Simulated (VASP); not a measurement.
Runs of VASP 6.6.1 on GaSb. The structure is that of space group F-43m (No. 216), or close to it. The cells are those of the table. 

```tsv
task	level	potentials or basis	cell	cutoff (eV)	gap on the mesh (eV)	pressure (GPa)	relaxed volume (Å³/atom)
single point	LDA	VASP PAW LDA potentials, release 64 (Ga_d, Sb)	a = 4.276 Å, angles 60.0°, 2 atoms	500	0.12	0.2	-
relaxation of cell and atoms	revPBE+D3(BJ)	VASP PAW PBE potentials, release 64 (Ga_d, Sb)	relaxed from a = 4.326 Å, angles 60.0°, 2 atoms	500	0.16	0.0	(b)
relaxation of cell and atoms	r2SCAN+rVV10	VASP PAW PBE potentials, release 64 (Ga_d, Sb)	relaxed from a = 4.326 Å, angles 60.0°, 2 atoms	550	0.47	0.0	28.54
single point	r2SCAN+D4	VASP PAW PBE potentials, release 64 (Ga_d, Sb)	a = 4.318 Å, angles 60.0°, 2 atoms	550	(a)	0.1	-
```

Alike in all rows: no spin polarisation; k mesh 5 × 5 × 5; smearing gaussian 0.01 eV.

Q: Fill in the values left out.

A: (a) 0.49; (b) 28.42.

Caveats: semilocal functionals underestimate gaps, and a narrow one can read as zero; spin-orbit coupling is left out, which moves the levels of the heavy elements; an odd mesh through Γ misses points on the zone boundary, where band edges can lie; the PAW data sets were made with another functional, which shifts forces and pressure a little (at least some runs).

A k mesh can miss the band edges, and the runs leave out spin-orbit coupling on Ga, Sb.

Time and hardware: 4 timed runs behind this (inputs of 2 atoms) took 3.9 s to 4.5 min of wall time each, on one MPI rank of Intel Xeon (Emerald Rapids) or Intel Xeon 8481C. For example: LDA single point, 3.9 s; revPBE+D3(BJ) cell relaxation, 23 s; r2SCAN+D4 single point, 76 s. Launch command: `mpirun -np 1 vasp_std > vasp.out`. This isn't a like-for-like benchmark. The hosts were shared, so the times are rough.
